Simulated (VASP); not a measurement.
# Si3B (Cmcm) in VASP: single point with PBE

Aim: the single point of Si3B with PBE.

Program: VASP 6.6.1. These are calculated values, not measurements. Logs are shortened: lines on timing, memory, paths and dates and some standing lists are left out, and cuts for length are marked.

## (1) The cell of the first run

The structure is orthorhombic, space group Cmcm (No. 63). The conventional cell has a = 3.084 Å, b = 9.280 Å, c = 6.948 Å, α = 90.00°, β = 90.00°, γ = 90.00°. Within 3.2 Å of Si (site symmetry m2m) lie 3 B at 2.17 to 3.11 Å and 12 Si at 2.67 to 3.08 Å. Within 3.1 Å of Si (site symmetry m) lie 3 B at 2.21 to 2.57 Å and 11 Si at 2.52 to 3.08 Å. B (site symmetry m2m) has 8 Si at 2.17 to 2.57 Å within 2.9 Å.

## (2) Single point, PBE

INCAR

```
PREC     = Accurate       # precision mode
ENCUT    = 500            # plane-wave cutoff, eV
EDIFF    = 1E-6           # SCF threshold, eV
ISMEAR   = 0              # smearing method
SIGMA    = 0.2            # smearing width, eV
LREAL    = False          # projectors in reciprocal space
LASPH    = True           # aspherical terms in the spheres
NELM     = 120            # most SCF steps
ALGO     = Normal         # electronic algorithm
ISIF     = 2              # what is computed and relaxed
LWAVE    = False          # write WAVECAR
LCHARG   = False          # write CHGCAR
GGA      = PE             # functional
NBANDS   = 25             # bands
GGA_COMPAT= False
```

KPOINTS

```
regular mesh
0
Gamma
  6 6 2
```

POSCAR

```
Si3B
1.0
    1.5418865613     -4.6402044137      0.0000000000
    1.5418865613      4.6402044137      0.0000000000
    0.0000000000      0.0000000000      6.9475744322
Si B
6 2
Direct
    0.6109022970      0.3890977030      0.7500000000
    0.8725643577      0.1274356423      0.5629921346
    0.8725643577      0.1274356423      0.9370078654
    0.3890977030      0.6109022970      0.2500000000
    0.1274356423      0.8725643577      0.0629921346
    0.1274356423      0.8725643577      0.4370078654
    0.2754880875      0.7245119125      0.7500000000
    0.7245119125      0.2754880875      0.2500000000
```

Potentials or basis: VASP PAW PBE potentials, release 64 (Si, B).

Started as:

```console
$ cat potpaw_PBE.64/Si/POTCAR potpaw_PBE.64/B/POTCAR > POTCAR
$ mpirun -np 1 vasp_std > vasp.out
```

OUTCAR:

```text
PREC = Accurate
   ENCUT = 500
   EDIFF = 1E-6
   ISMEAR = 0
   LREAL = False
   LASPH = True
   NELM = 120
   ISIF = 2
   GGA = PE

 ion  position               nearest neighbor table
   1  0.611  0.389  0.750-   7 2.17   7 2.17   5 2.67   5 2.67   6 2.67   6 2.67   3 2.75   2 2.75
                             3 2.99   2 2.99   2 2.99   3 2.99
   2  0.873  0.127  0.563-   7 2.21   7 2.21   6 2.52   8 2.57   3 2.60   4 2.67   4 2.67   1 2.75
                             6 2.88   6 2.88   1 2.99   1 2.99
   3  0.873  0.127  0.937-   7 2.21   7 2.21   5 2.52   8 2.57   2 2.60   4 2.67   4 2.67   1 2.75
                             5 2.88   5 2.88   1 2.99   1 2.99
   4  0.389  0.611  0.250-   8 2.17   8 2.17   2 2.67   2 2.67   3 2.67   3 2.67   6 2.75   5 2.75
                             6 2.99   6 2.99   5 2.99   5 2.99
   5  0.127  0.873  0.063-   8 2.21   8 2.21   3 2.52   7 2.57   6 2.60   1 2.67   1 2.67   4 2.75
                             3 2.88   3 2.88   4 2.99   4 2.99
   6  0.127  0.873  0.437-   8 2.21   8 2.21   2 2.52   7 2.57   5 2.60   1 2.67   1 2.67   4 2.75
                             2 2.88   2 2.88   4 2.99   4 2.99
   7  0.275  0.725  0.750-   1 2.17   1 2.17   2 2.21   2 2.21   3 2.21   3 2.21   6 2.57   5 2.57

   8  0.725  0.275  0.250-   4 2.17   4 2.17   6 2.21   5 2.21   5 2.21   6 2.21   3 2.57   2 2.57

  LATTYP: Found a base centered orthorhombic cell.
 ALAT       =     3.0837731226
 B/A-ratio  =     3.0094330738
 C/A-ratio  =     2.2529460359

  Lattice vectors:

 A1 = (   1.5418865613,  -4.6402044137,   0.0000000000)
 A2 = (   1.5418865613,   4.6402044137,   0.0000000000)
 A3 = (   0.0000000000,   0.0000000000,   6.9475744322)

Analysis of symmetry for initial positions (statically):
=====================================================================
 Subroutine PRICEL returns:
 Original cell was already a primitive cell.

 Routine SETGRP: Setting up the symmetry group for a
 base centered orthorhombic supercell.

 Subroutine GETGRP returns: Found  8 space group operations
 (whereof  4 operations were pure point group operations)
 out of a pool of  8 trial point group operations.

The static configuration has the point symmetry C_2h.
 The point group associated with its full space group is D_2h.

Analysis of symmetry for dynamics (positions and initial velocities):
=====================================================================
 Subroutine PRICEL returns:
 Original cell was already a primitive cell.

 Routine SETGRP: Setting up the symmetry group for a
 base centered orthorhombic supercell.

 Subroutine GETGRP returns: Found  8 space group operations
 (whereof  4 operations were pure point group operations)
 out of a pool of  8 trial point group operations.

The dynamic configuration has the point symmetry C_2h.
 The point group associated with its full space group is D_2h.

 Subroutine INISYM returns: Found  8 space group operations
 (whereof  4 operations are pure point group operations),
 and found     1 'primitive' translations

----------------------------------------------------------------------------------------

                                     Primitive cell

  volume of cell :      99.4152

  direct lattice vectors                    reciprocal lattice vectors
     1.541886561 -4.640204414  0.000000000     0.324278071 -0.107753874  0.000000000
     1.541886561  4.640204414  0.000000000     0.324278071  0.107753874  0.000000000
     0.000000000  0.000000000  6.947574432     0.000000000  0.000000000  0.143935126

  length of vectors
     4.889673933  4.889673933  6.947574432     0.341712108  0.341712108  0.143935126

  position of ions in fractional coordinates (direct lattice)
     0.610902297  0.389097703  0.750000000
     0.872564358  0.127435642  0.562992135
     0.872564358  0.127435642  0.937007865
     0.389097703  0.610902297  0.250000000
     0.127435642  0.872564358  0.062992135
     0.127435642  0.872564358  0.437007865
     0.275488088  0.724511912  0.750000000
     0.724511912  0.275488088  0.250000000

  ion indices of the primitive-cell ions
   primitive index   ion index
                 1           1
                 2           2
                 3           3
                 4           4
                 5           5
                 6           6
                 7           7
                 8           8

----------------------------------------------------------------------------------------

 KPOINTS: regular mesh

Automatic generation of k-mesh.
 Grid dimensions read from file:
 generate k-points for:    6    6    2

 Generating k-lattice:

  Cartesian coordinates                     Fractional coordinates (reciprocal lattice)
     0.054046345 -0.017958979  0.000000000     0.166666667  0.000000000  0.000000000
     0.054046345  0.017958979  0.000000000     0.000000000  0.166666667  0.000000000
     0.000000000  0.000000000  0.071967563     0.000000000  0.000000000  0.500000000

  Length of vectors
     0.056952018  0.056952018  0.071967563

  Shift w.r.t. Gamma in fractional coordinates (k-lattice)
     0.000000000  0.000000000  0.000000000

 Subroutine IBZKPT returns following result:
 ===========================================

 Found     26 irreducible k-points:

 Following reciprocal coordinates:
            Coordinates               Weight
  0.000000  0.000000  0.000000      1.000000
  0.166667 -0.000000  0.000000      4.000000
  0.333333 -0.000000  0.000000      4.000000
  0.500000  0.000000  0.000000      2.000000
  0.166667  0.166667  0.000000      2.000000
  0.333333  0.166667  0.000000      4.000000
[... 16 lines left out ...]
  0.333333  0.333333  0.500000      2.000000
  0.500000  0.333333  0.500000      4.000000
 [... further k-points ...]
   k-points           NKPTS =     26   k-points in BZ     NKDIM =     26   number of bands    NBANDS=     25
   number of dos      NEDOS =    301   number of ions     NIONS =      8
   total plane-waves  NPLWV =  69984
   dimension x,y,z NGX =    36 NGY =   36 NGZ =   54
   dimension x,y,z NGXF=    72 NGYF=   72 NGZF=  108
   ions per type =               6   2
   NGX,Y,Z   is equivalent  to a cutoff of  12.24, 12.24, 12.92 a.u.
   NGXF,Y,Z  is equivalent  to a cutoff of  24.48, 24.48, 25.84 a.u.
 SYSTEM =  unknown system
   PREC   = accura    normal or accurate (medium, high low for compatibility)
   ISTART =      0    job   : 0-new  1-cont  2-samecut
   ICHARG =      2    charge: 1-file 2-atom 10-const
   ISPIN  =      1    spin polarized calculation?
   LNONCOLLINEAR =      F non collinear calculations
   LSORBIT =      F    spin-orbit coupling
   LASPH  =      T    aspherical Exc in radial PAW
   ENCUT  =  500.0 eV  36.75 Ry    6.06 a.u.   8.92  8.92 12.67*2*pi/ulx,y,z
   NELM   =    120;   NELMIN=  2; NELMDL= -5     # of ELM steps
   EDIFF  = 0.1E-05   stopping-criterion for ELM
   LREAL  =      F    real-space projection
   EDIFFG = 0.1E-04   stopping-criterion for IOM
   NSW    =      0    number of steps for IOM
   IBRION =     -1    ionic relax: 0-MD 1-quasi-New 2-CG
   NFREE  =      0    steps in history (QN), initial steepest desc. (CG)
   ISIF   =      2    stress and relaxation
   ISYM   =      2    0-nonsym 1-usesym 2-fastsym
   POTIM  = 0.5000    time-step for ionic-motion
   TEBEG  =    0.0;   TEEND  =   0.0 temperature during run
   PSTRESS=    0.0 pullay stress
   NELECT =      30.0000    total number of electrons
   NUPDOWN=      -1.0000    fix difference up-down
   EMIN   =  10.00;   EMAX   =-10.00  energy-range for DOS
   EFERMI =   0.00;   METHOD = LEGACY
   ISMEAR =     0;   SIGMA  =   0.20  broadening in eV -4-tet -1-fermi 0-gaus
   EFERMI_NEDOS =   21; number of points for ismear=-14 and -15
   IALGO  =     38    algorithm
   IMIX   =      4    mixing-type and parameters
     AMIX     =   0.40;   BMIX     =  1.00
     AMIX_MAG =   1.60;   BMIX_MAG =  1.00
  volume/ion in A,a.u.               =      12.43        83.86
  Fermi-wavevector in a.u.,A,eV,Ry     =   1.098072  2.075056 16.405404  1.205763
  Thomas-Fermi vector in A             =   2.234444
   LORBIT       =      0    0 simple, 1 ext, 2 COOP (PROOUT), +10 PAW based schemes
   GGA     = PE    functional components
   LHFCALC =     F    Hartree Fock is set to
   AEXX    =    0.0000 exact exchange contribution
   IVDW    =     0    specifies the selected vdW correction
   LEPSILON=     F    determine dielectric tensor
   LRPA    =     F    only Hartree local field effects (RPA)
 non-spin polarized calculation
 Gauss-broadening in eV      SIGMA  =   0.20
  energy-cutoff  :      500.00
  volume of cell :       99.42
 maximum number of plane-waves:      2572
   NGX = 17   NGY = 17   NGZ = 25

 number of electron      30.0000000 magnetization

 Free energy of the ion-electron system (eV)
  ---------------------------------------------------
  ext. energy  EPLUGINS =         0.00000000
  ---------------------------------------------------
  free energy    TOTEN  =       -41.10025813 eV

  energy without entropy =      -41.07794930  energy(sigma->0) =      -41.08910371

 E-fermi :   9.8463     XC(G=0): -11.3524

 val. band max:        9.7275769791   @ k =  -0.3333   0.3333   0.0000
 cond. band min:       9.8917160598   @ k =   0.1667   0.1667   0.5000
 fundamental gap:      0.1641390808
 Fermi energy:         9.8463023794

 k-point     1 :       0.0000    0.0000    0.0000
  band No.  band energies     occupation
      1      -5.1118      2.00000
      2      -2.6051      2.00000
      3      -1.8160      2.00000
      4       1.0706      2.00000
      5       2.0297      2.00000
      6       3.3216      2.00000
[... 17 lines left out ...]
     24      14.8081      0.00000
     25      14.9391      0.00000

 k-point     2 :       0.1667   -0.0000    0.0000
  band No.  band energies     occupation
      1      -4.6702      2.00000
      2      -2.1937      2.00000
      3      -1.3594      2.00000
      4       0.8555      2.00000
      5       3.0622      2.00000
      6       3.3041      2.00000
[... 17 lines left out ...]
     24      16.5081      0.00000
     25      16.6362      0.00000

 k-point     3 :       0.3333   -0.0000    0.0000
  band No.  band energies     occupation
      1      -3.3615      2.00000
      2      -0.9982      2.00000
      3      -0.0047      2.00000
      4       1.0813      2.00000
      5       2.0007      2.00000
      6       3.4558      2.00000
[... 17 lines left out ...]
     24      15.4181      0.00000
     25      15.8429      0.00000

 k-point     4 :       0.5000    0.0000    0.0000
  band No.  band energies     occupation
      1      -1.4331      2.00000
      2      -1.0749      2.00000
      3       1.0564      2.00000
      4       1.1827      2.00000
      5       1.8955      2.00000
      6       2.4181      2.00000
[... 17 lines left out ...]
     24      14.0020      0.00000
     25      14.0973      0.00000
[... 477 lines left out ...]
 k-point    22 :      -0.1667    0.1667    0.5000
  band No.  band energies     occupation
      1      -4.2362      2.00000
      2      -4.2362      2.00000
      3       0.2829      2.00000
      4       0.2829      2.00000
      5       1.5575      2.00000
      6       1.5575      2.00000
[... 17 lines left out ...]
     24      14.9292      0.00000
     25      16.1906      0.00000

 k-point    23 :       0.3333    0.3333    0.5000
  band No.  band energies     occupation
      1      -1.8959      2.00000
      2      -1.8959      2.00000
      3      -0.2544      2.00000
      4      -0.2544      2.00000
      5       2.0401      2.00000
      6       2.0401      2.00000
[... 17 lines left out ...]
     24      14.7311      0.00000
     25      15.0180      0.00000

 k-point    24 :       0.5000    0.3333    0.5000
  band No.  band energies     occupation
      1      -3.1598      2.00000
      2      -3.1598      2.00000
      3      -1.2348      2.00000
      4      -1.2348      2.00000
      5       2.5650      2.00000
      6       2.5650      2.00000
[... 17 lines left out ...]
     24      14.7118      0.00000
     25      15.3209      0.00000

 [... further k-points ...]

------------------------ aborting loop because EDIFF is reached ----------------------------------------

  FORCE on cell =-STRESS in cart. coord.  units (eV):
  Direction    XX          YY          ZZ          XY          YZ          ZX
  --------------------------------------------------------------------------------------
  -------------------------------------------------------------------------------------
  Total        0.0689149      0.1482709      0.0760200      0.0000000      0.0000000      0.0000000
  in kB        1.1106341      2.3895376      1.2251396      0.0000000      0.0000000      0.0000000
  external PRESSURE =       1.5751038 kB  Pullay stress =       0.0000000 kB

 VOLUME and BASIS-vectors are now :
 -----------------------------------------------------------------------------
  energy-cutoff  :      500.00
  volume of cell :       99.42
      direct lattice vectors                 reciprocal lattice vectors
     1.541886561 -4.640204414  0.000000000     0.324278071 -0.107753874  0.000000000
     1.541886561  4.640204414  0.000000000     0.324278071  0.107753874  0.000000000
     0.000000000  0.000000000  6.947574432     0.000000000  0.000000000  0.143935126

 POSITION                                       TOTAL-FORCE (eV/Angst)
 -----------------------------------------------------------------------------------
      1.54189     -1.02922      5.21068         0.000000     -0.003982     -0.000000
      1.54189     -3.45755      3.91143         0.000000     -0.018185      0.055050
      1.54189     -3.45755      6.50993         0.000000     -0.018185     -0.055050
      1.54189      1.02922      1.73689         0.000000      0.003982      0.000000
      1.54189      3.45755      0.43764         0.000000      0.018185      0.055050
      1.54189      3.45755      3.03614         0.000000      0.018185     -0.055050
      1.54189      2.08356      5.21068         0.000000      0.002570     -0.000000
      1.54189     -2.08356      1.73689         0.000000     -0.002570      0.000000
 -----------------------------------------------------------------------------------
    total drift:                                0.000000      0.000000     -0.000000

  FREE ENERGIE OF THE ION-ELECTRON SYSTEM (eV)
  ---------------------------------------------------
  free  energy   TOTEN  =       -41.1002581266 eV

  energy  without entropy=      -41.0779493011  energy(sigma->0) =      -41.08910371
```

It took 62 s on 1 thread of Intel Xeon (Emerald Rapids), shared host; peak memory 0.26 GiB.

Results:

* Free energy: -41.1003 eV
* Pressure: 0.2 GPa
* Largest force: 0.058 eV/Å
* Band gap on the k mesh: zero (bands 15 and 16 overlap by 4.33 eV)

Forces in eV/Å, atoms in the order of the input:
```
Si   0.000 -0.004  0.000
Si   0.000 -0.018  0.055
Si   0.000 -0.018 -0.055
Si   0.000  0.004  0.000
Si   0.000  0.018  0.055
Si   0.000  0.018 -0.055
B    0.000  0.003  0.000
B    0.000 -0.003  0.000
```

Stress tensor (GPa, compression positive):
```
0.11 0.00 0.00
0.00 0.24 0.00
0.00 0.00 0.12
```

Caveat: the k points lie up to 0.45 Å⁻¹ apart, too coarse for converged energies and pressures of a metal.

The gap in the log of VASP goes by the Fermi energy; the results here count the filled bands.